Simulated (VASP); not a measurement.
# TcSe2 (Fm-3m) in VASP: single point with PBEsol+U

Aim: the single point of TcSe2 with PBEsol+U.

All numbers are computed with VASP 6.6.1; they aren't measurements. Logs are shortened: lines on timing, memory, paths and dates and some standing lists are left out, and cuts for length are marked.

## (1) The cell of the first run

The structure is cubic, space group Fm-3m (No. 225). Conventional cell: a = 6.291 Å, b = 6.291 Å, c = 6.291 Å, α = 90.00°, β = 90.00°, γ = 90.00°. Tc (site symmetry m-3m) has 8 Se at 2.72 Å within 3.6 Å. Se (site symmetry -43m) has 4 Tc at 2.72 Å and 6 Se at 3.15 Å within 3.6 Å.

## (2) Single point, PBEsol+U, collinear spin

Input file INCAR:

```
ALGO = Normal
EDIFF = 1E-6
ENCUT = 500
GGA = PS
GGA_COMPAT = F
ISIF = 2
ISMEAR = 0
ISPIN = 2
LASPH = T
LCHARG = T
LDAU = T
LDAUJ = 0 0
LDAUL = 2 -1
LDAUPRINT = 1
LDAUTYPE = 2
LDAUU = 3 0
LELF = T
LMAXMIX = 4
LORBIT = 11
LREAL = F
LVHAR = T
LWAVE = F
MAGMOM = 0.5 0 0
NBANDS = 24
NELM = 200
PREC = Accurate
SIGMA = 0.05
```

Input file KPOINTS:

```
k-points
0
Gamma
  5 5 5
```

Input file POSCAR:

```
TcSe2
1.0
    0.0000000000      3.1457489900      3.1457489900
    3.1457489900      0.0000000000      3.1457489900
    3.1457489900      3.1457489900      0.0000000000
Tc Se
1 2
Direct
    0.0000000000      0.0000000000      0.0000000000
    0.2500000000      0.2500000000      0.2500000000
    0.7500000000      0.7500000000      0.7500000000
```

Potentials or basis: VASP PAW PBE potentials, release 64 (Tc_pv, Se).

Command:

```console
$ cat potpaw_PBE.64/Tc_pv/POTCAR potpaw_PBE.64/Se/POTCAR > POTCAR
$ mpirun -np 1 vasp_std > vasp.out
```

OUTCAR:

```text
EDIFF = 1E-6
   ENCUT = 500
   GGA = PS
   ISIF = 2
   ISMEAR = 0
   ISPIN = 2
   LASPH = T
   LORBIT = 11
   LREAL = F
   NELM = 200
   PREC = Accurate

 ion  position               nearest neighbor table
   1  0.000  0.000  0.000-   2 2.72   3 2.72   3 2.72   3 2.72   3 2.72   2 2.72   2 2.72   2 2.72

   2  0.250  0.250  0.250-   1 2.72   1 2.72   1 2.72   1 2.72
   3  0.750  0.750  0.750-   1 2.72   1 2.72   1 2.72   1 2.72

  LATTYP: Found a face centered cubic cell.
 ALAT       =     6.2914979800

  Lattice vectors:

 A1 = (   0.0000000000,   3.1457489900,   3.1457489900)
 A2 = (   3.1457489900,   0.0000000000,   3.1457489900)
 A3 = (   3.1457489900,   3.1457489900,   0.0000000000)

Analysis of symmetry for initial positions (statically):
=====================================================================
 Subroutine PRICEL returns:
 Original cell was already a primitive cell.

 Routine SETGRP: Setting up the symmetry group for a
 face centered cubic supercell.

 Subroutine GETGRP returns: Found 48 space group operations
 (whereof 48 operations were pure point group operations)
 out of a pool of 48 trial point group operations.

The static configuration has the point symmetry O_h .

Analysis of symmetry for dynamics (positions and initial velocities):
=====================================================================
 Subroutine PRICEL returns:
 Original cell was already a primitive cell.

 Routine SETGRP: Setting up the symmetry group for a
 face centered cubic supercell.

 Subroutine GETGRP returns: Found 48 space group operations
 (whereof 48 operations were pure point group operations)
 out of a pool of 48 trial point group operations.

The dynamic configuration has the point symmetry O_h .

Analysis of structural, dynamic, and magnetic symmetry:
=====================================================================
 Subroutine PRICEL returns:
 Original cell was already a primitive cell.

 Routine SETGRP: Setting up the symmetry group for a
 face centered cubic supercell.

 Subroutine GETGRP returns: Found 48 space group operations
 (whereof 48 operations were pure point group operations)
 out of a pool of 48 trial point group operations.

The overall configuration has the point symmetry O_h .

 Subroutine INISYM returns: Found 48 space group operations
 (whereof 48 operations are pure point group operations),
 and found     1 'primitive' translations

----------------------------------------------------------------------------------------

                                     Primitive cell

  volume of cell :      62.2590

  direct lattice vectors                    reciprocal lattice vectors
     0.000000000  3.145748990  3.145748990    -0.158944659  0.158944659  0.158944659
     3.145748990  0.000000000  3.145748990     0.158944659 -0.158944659  0.158944659
     3.145748990  3.145748990  0.000000000     0.158944659  0.158944659 -0.158944659

  length of vectors
     4.448760885  4.448760885  4.448760885     0.275300225  0.275300225  0.275300225

  position of ions in fractional coordinates (direct lattice)
     0.000000000  0.000000000  0.000000000
     0.250000000  0.250000000  0.250000000
     0.750000000  0.750000000  0.750000000

  ion indices of the primitive-cell ions
   primitive index   ion index
                 1           1
                 2           2
                 3           3

----------------------------------------------------------------------------------------

[... 64 lines left out ...]
   PSTRESS=    0.0 pullay stress
   NELECT =      25.0000    total number of electrons
   NUPDOWN=      -1.0000    fix difference up-down
   EMIN   =  10.00;   EMAX   =-10.00  energy-range for DOS
   EFERMI =   0.00;   METHOD = LEGACY
   ISMEAR =     0;   SIGMA  =   0.05  broadening in eV -4-tet -1-fermi 0-gaus
   EFERMI_NEDOS =   21; number of points for ismear=-14 and -15
   IALGO  =     38    algorithm
   IMIX   =      4    mixing-type and parameters
     AMIX     =   0.40;   BMIX     =  1.00
     AMIX_MAG =   1.60;   BMIX_MAG =  1.00
  volume/ion in A,a.u.               =      20.75       140.05
  Fermi-wavevector in a.u.,A,eV,Ry     =   1.207779  2.282371 19.847225  1.458730
  Thomas-Fermi vector in A             =   2.343406
   LORBIT       =     11    0 simple, 1 ext, 2 COOP (PROOUT), +10 PAW based schemes
 LDA+U is selected, type is set to LDAUTYPE =  2
   angular momentum for each species LDAUL =     2   -1
   U (eV)           for each species LDAUU =   3.0  0.0
   J (eV)           for each species LDAUJ =   0.0  0.0
   GGA     = PS    functional components
   LHFCALC =     F    Hartree Fock is set to
   AEXX    =    0.0000 exact exchange contribution
   IVDW    =     0    specifies the selected vdW correction
   LEPSILON=     F    determine dielectric tensor
   LRPA    =     F    only Hartree local field effects (RPA)
 spin polarized calculation
 Gauss-broadening in eV      SIGMA  =   0.05
  energy-cutoff  :      500.00
  volume of cell :       62.26
 maximum number of plane-waves:      1596
   NGX = 17   NGY = 17   NGZ = 17

atom =   1  type =  1  l = 2

 onsite density matrix

spin component  1

  0.4213 -0.0000  0.0000 -0.0000 -0.0000
 -0.0000  0.4213  0.0000 -0.0000  0.0000
  0.0000  0.0000  0.8255  0.0000 -0.0000
 -0.0000 -0.0000  0.0000  0.4213 -0.0000
 -0.0000  0.0000 -0.0000 -0.0000  0.8255

spin component  2

  0.3851 -0.0000  0.0000 -0.0000  0.0000
 -0.0000  0.3851  0.0000 -0.0000  0.0000
  0.0000  0.0000  0.4964  0.0000 -0.0000
 -0.0000 -0.0000  0.0000  0.3851 -0.0000
  0.0000  0.0000 -0.0000 -0.0000  0.4964

 occupancies and eigenvectors

  o =  0.3851  v =  0.0000  0.0000  0.0000  0.0000  0.0000  1.0000  0.0000  0.0000  0.0000  0.0000      0.0000  0.0000  0.0000  0.0000  0.0000  0.0000  0.0000  0.0000  0.0000  0.0000
  o =  0.3851  v =  0.0000  0.0000  0.0000  0.0000  0.0000  0.0000 -0.1145 -0.0000  0.9934  0.0000      0.0000  0.0000  0.0000  0.0000  0.0000  0.0000  0.0000  0.0000  0.0000  0.0000
  o =  0.3851  v =  0.0000  0.0000  0.0000  0.0000  0.0000  0.0000 -0.9934  0.0000 -0.1145  0.0000      0.0000  0.0000  0.0000  0.0000  0.0000  0.0000  0.0000  0.0000  0.0000  0.0000
  o =  0.4213  v =  1.0000  0.0000  0.0000  0.0000  0.0000  0.0000  0.0000  0.0000  0.0000  0.0000      0.0000  0.0000  0.0000  0.0000  0.0000  0.0000  0.0000  0.0000  0.0000  0.0000
  o =  0.4213  v =  0.0000 -0.9965  0.0000 -0.0833 -0.0000  0.0000  0.0000  0.0000  0.0000  0.0000      0.0000  0.0000  0.0000  0.0000  0.0000  0.0000  0.0000  0.0000  0.0000  0.0000
  o =  0.4213  v =  0.0000  0.0833  0.0000 -0.9965  0.0000  0.0000  0.0000  0.0000  0.0000  0.0000      0.0000  0.0000  0.0000  0.0000  0.0000  0.0000  0.0000  0.0000  0.0000  0.0000
  o =  0.4964  v =  0.0000  0.0000  0.0000  0.0000  0.0000  0.0000 -0.0000 -0.9999 -0.0000  0.0112      0.0000  0.0000  0.0000  0.0000  0.0000  0.0000  0.0000  0.0000  0.0000  0.0000
  o =  0.4964  v =  0.0000  0.0000  0.0000  0.0000  0.0000  0.0000  0.0000  0.0112 -0.0000  0.9999      0.0000  0.0000  0.0000  0.0000  0.0000  0.0000  0.0000  0.0000  0.0000  0.0000
  o =  0.8255  v =  0.0000 -0.0000 -0.9999 -0.0000  0.0131  0.0000  0.0000  0.0000  0.0000  0.0000      0.0000  0.0000  0.0000  0.0000  0.0000  0.0000  0.0000  0.0000  0.0000  0.0000
  o =  0.8255  v =  0.0000 -0.0000  0.0131 -0.0000  0.9999  0.0000  0.0000  0.0000  0.0000  0.0000      0.0000  0.0000  0.0000  0.0000  0.0000  0.0000  0.0000  0.0000  0.0000  0.0000

 number of electron      25.0000003 magnetization       0.8070201

 Free energy of the ion-electron system (eV)
  ---------------------------------------------------
  ext. energy  EPLUGINS =         0.00000000
  ---------------------------------------------------
  free energy    TOTEN  =       -15.48213916 eV

  energy without entropy =      -15.47771270  energy(sigma->0) =      -15.47992593

 E-fermi :   5.7678     XC(G=0): -10.7369

 val. band max:        5.7576360269   @ k =  -0.4000   0.4000   0.0000
 cond. band min:       5.7770606310   @ k =  -0.4000   0.2000   0.0000
 fundamental gap:      0.0194246041
 Fermi energy:         5.7678068883

 spin component 1

 k-point     1 :       0.0000    0.0000    0.0000
  band No.  band energies     occupation
      1     -33.1386      1.00000
      2     -33.1386      1.00000
      3     -33.1386      1.00000
      4      -8.9868      1.00000
      5      -5.3080      1.00000
      6       0.7280      1.00000
[... 259 lines left out ...]
     23      17.8051      0.00000
     24      18.7648      0.00000
 Fermi energy:         5.7678068883

 spin component 2

 k-point     1 :       0.0000    0.0000    0.0000
  band No.  band energies     occupation
      1     -32.6102      1.00000
      2     -32.6102      1.00000
      3     -32.6102      1.00000
      4      -8.9759      1.00000
      5      -5.3156      1.00000
      6       0.8668      1.00000
[... 259 lines left out ...]
     23      17.8265      0.00000
     24      18.8458      0.00000

------------------------ aborting loop because EDIFF is reached ----------------------------------------

  FORCE on cell =-STRESS in cart. coord.  units (eV):
  Direction    XX          YY          ZZ          XY          YZ          ZX
  --------------------------------------------------------------------------------------
  -------------------------------------------------------------------------------------
  Total       -4.7287253     -4.7287253     -4.7287253      0.0000000     -0.0000000      0.0000000
  in kB     -121.6893223   -121.6893223   -121.6893223      0.0000000     -0.0000000      0.0000000
  external PRESSURE =    -121.6893223 kB  Pullay stress =       0.0000000 kB

 VOLUME and BASIS-vectors are now :
 -----------------------------------------------------------------------------
  energy-cutoff  :      500.00
  volume of cell :       62.26
      direct lattice vectors                 reciprocal lattice vectors
     0.000000000  3.145748990  3.145748990    -0.158944659  0.158944659  0.158944659
     3.145748990  0.000000000  3.145748990     0.158944659 -0.158944659  0.158944659
     3.145748990  3.145748990  0.000000000     0.158944659  0.158944659 -0.158944659

 POSITION                                       TOTAL-FORCE (eV/Angst)
 -----------------------------------------------------------------------------------
      0.00000      0.00000      0.00000        -0.000000     -0.000000     -0.000000
      1.57287      1.57287      1.57287         0.000000     -0.000000     -0.000000
      4.71862      4.71862      4.71862        -0.000000      0.000000      0.000000
 -----------------------------------------------------------------------------------
    total drift:                                0.000000     -0.000000      0.000000

  FREE ENERGIE OF THE ION-ELECTRON SYSTEM (eV)
  ---------------------------------------------------
  free  energy   TOTEN  =       -15.4821391630 eV

  energy  without entropy=      -15.4777127035  energy(sigma->0) =      -15.47992593

 total charge

# of ion       s       p       d       tot
------------------------------------------
    1        0.296   6.293   5.018  11.607
    2        1.486   2.200   0.057   3.743
    3        1.486   2.200   0.057   3.743
--------------------------------------------------
tot          3.268  10.693   5.132  19.093

 magnetization (x)

# of ion       s       p       d       tot
------------------------------------------
    1        0.009   0.027   0.762   0.798
    2       -0.001  -0.005   0.000  -0.006
    3       -0.001  -0.005   0.000  -0.006
--------------------------------------------------
tot          0.008   0.017   0.763   0.787
```

It took 34 s on 1 thread of Intel Xeon 8481C, shared host; peak memory 0.2 GiB.

Results:

```yaml
Free_energy: -15.4821 eV
Pressure: -12.2 GPa
Net_moment: 0.81 μB per cell
Site_moments: Tc +0.80; Se -0.01 μB
Valence_electrons_inside_the_program's_atomic_spheres: Tc 11.61; Se 3.74
```

Levels at points of the mesh, in eV from the Fermi level:
Spin up:
| k point | band 9 | band 10 | band 11 | band 12 | band 13 | band 14 | band 15 | band 16 | band 17 | band 18 |
| --- | --- | --- | --- | --- | --- | --- | --- | --- | --- | --- |
| (0.00, 0.00, 0.00) | -2.11 | -2.11 | -0.07 | -0.07 | -0.07 | 2.76 | 2.76 | 2.76 | 4.67 | 4.70 |
Spin down:
| k point | band 8 | band 9 | band 10 | band 11 | band 12 | band 13 | band 14 | band 15 | band 16 | band 17 |
| --- | --- | --- | --- | --- | --- | --- | --- | --- | --- | --- |
| (0.00, 0.00, 0.00) | -4.90 | -0.67 | -0.67 | -0.06 | -0.06 | -0.06 | 3.11 | 3.11 | 3.11 | 4.80 |

Eigenvalues of the final occupation matrices:
```csv
site,spin,trace,eigenvalues
site 1 d,1,2.91,0.42 0.42 0.42 0.83 0.83
site 1 d,2,2.15,0.39 0.39 0.39 0.50 0.50
```

Caveat: the cell stands under tension; the PAW data sets were made with another functional, which shifts forces and pressure a little.
